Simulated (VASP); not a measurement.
**Sr: relaxation of cell and atoms with r2SCAN**

Sr:

```xyz
1
Lattice="3.9327 0.0000 0.0000 0.0000 3.9327 0.0000 0.0000 0.0000 3.9327" Properties=species:S:1:pos:R:3 pbc="T T T"
Sr    0.0000    0.0000    0.0000
```

This isn't the form of Sr at room conditions, which is fcc.

```
Program                : VASP 6.6.1
Task                   : relaxation of cell and atoms
Functional             : r2SCAN
Potentials or basis    : VASP PAW PBE potentials, release 64 (Sr_sv)
Cutoff                 : 550 eV
k mesh                 : 8 × 8 × 8
Occupations            : fermi-dirac, width 0.1 eV
Spin                   : no spin polarisation
Dipole correction      : no
Further INCAR settings : ALGO = Normal; EDIFF = 1e-07; IBRION = 2; EDIFFG = -0.01; NSW = 80; ISIF = 3
```

* Relaxed volume: 56.12 Å³/atom
* Relaxed cell: a = 3.829 Å, b = 3.829 Å, c = 3.829 Å, α = 90.00°, β = 90.00°, γ = 90.00°
* Space group after relaxing (to 0.1 Å): Pm-3m (No. 221)
* Energy gained by relaxing: 7.8 meV/atom
* Ionic steps: 4
* Pressure after relaxing: 0.0 GPa
* Band gap on the k mesh: zero (bands 5 and 6 overlap by 0.94 eV)

The path:
```tsv
step	energy change (eV)	largest force (eV/Å)	pressure (GPa)	volume (Å³)
1	0.0000	0.0000	-0.50	60.82
2	-0.0044	0.0000	-0.34	59.16
3	-0.0077	0.0000	-0.05	56.55
4	-0.0078	0.0000	0.00	56.12
```

Final structure:
```
CELL_PARAMETERS angstrom
3.82864 0.00000 0.00000
0.00000 3.82864 0.00000
0.00000 0.00000 3.82864
ATOMIC_POSITIONS crystal
Sr 0.00000 0.00000 0.00000
```

Levels at points of the mesh, in eV from the Fermi level:
```
           k point  band 1  band 2  band 3  band 4  band 5  band 6  band 7  band 8  band 9
(0.00, 0.00, 0.00)  -38.26  -19.49  -19.49  -19.49   -3.54    0.99    0.99    5.41    5.41
(0.50, 0.00, 0.00)  -38.24  -19.78  -19.46  -19.46   -1.06   -0.28    1.63    3.45    3.45
(0.50, 0.50, 0.00)  -38.22  -19.74  -19.74  -19.44   -0.51    1.11    2.49    2.49    3.92
(0.50, 0.50, 0.50)  -38.20  -19.70  -19.70  -19.70    0.64    0.64    0.64    4.77    5.76
```

It took 5.9 min on 1 thread of Intel(R) Xeon(R) Processor (Emerald Rapids), on a shared host, peak memory 0.19 GiB.

Caveat: the PAW data sets were made with another functional, which shifts forces and pressure a little.
